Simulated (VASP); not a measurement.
A run of VASP 6.6.1 is set up as follows.

POSCAR

```
LiHF2
1.0
    1.4669835874      0.8469633691      4.3666887241
   -1.4669835874      0.8469633691      4.3666887241
    0.0000000000     -1.6939267382      4.3666887241
Li H F
1 1 2
Direct
    0.0000000000      0.0000000000      0.0000000000
    0.5000000000      0.5000000000      0.5000000000
    0.4133018800      0.4133018800      0.4133018800
    0.5866981200      0.5866981200      0.5866981200
```

The input INCAR.step1:

```
ALGO = Normal ; EDIFF = 1E-4
ENCUT = 520 ; GGA = PE
ISMEAR = -1 ; LASPH = True
LCHARG = False ; LREAL = False
LWAVE = True ; NBANDS = 17
NELM = 60 ; PREC = Accurate
SIGMA = 0.01
```

File INCAR.step2:

```
ALGO = Normal ; EDIFF = 1E-8
ENCUT = 520 ; ISIF = 2
ISMEAR = -1 ; ISTART = 1
LASPH = True ; LCHARG = False
LEFG = True ; LMIXTAU = True
LREAL = False ; LWAVE = False
METAGGA = R2SCAN ; NBANDS = 17
NELM = 60 ; PREC = Accurate
SIGMA = 0.01
```

The input KPOINTS:

```
k-points
0
Gamma
  9 9 9
```

Potentials or basis: VASP PAW PBE potentials, release 64 (Li_sv, H, F).

The run is started by

```sh
$ cat potpaw_PBE.64/Li_sv/POTCAR potpaw_PBE.64/H/POTCAR potpaw_PBE.64/F/POTCAR > POTCAR
$ cp INCAR.step1 INCAR
$ mpirun -np 1 vasp_std > vasp.out
$ cp INCAR.step2 INCAR
$ mpirun -np 1 vasp_std > vasp.out
```

Problem. Estimate the band gap on the k mesh.

Solution. 9.27 eV (least direct gap 9.47 eV).

Problem. Estimate the largest force.

Solution. 0.013 eV/Å.

Forces on the atoms (eV/Å):
```
Li   0.000  0.000  0.000
H    0.000  0.000  0.000
F    0.000  0.000 -0.013
F    0.000  0.000  0.013
```

Caveat: without QUAD_EFG the Cq values of the log hold for a quadrupole moment of 1 mb, not for the nuclei; the PAW data sets were made with another functional, which shifts forces and pressure a little. A k mesh can miss the band edges.

The VASP run behind this (4 atoms in its input) took 2.9 min (wall time) on one MPI rank of Intel Xeon 6975P-C (Granite Rapids). The host was shared with other jobs, which can slow a run.
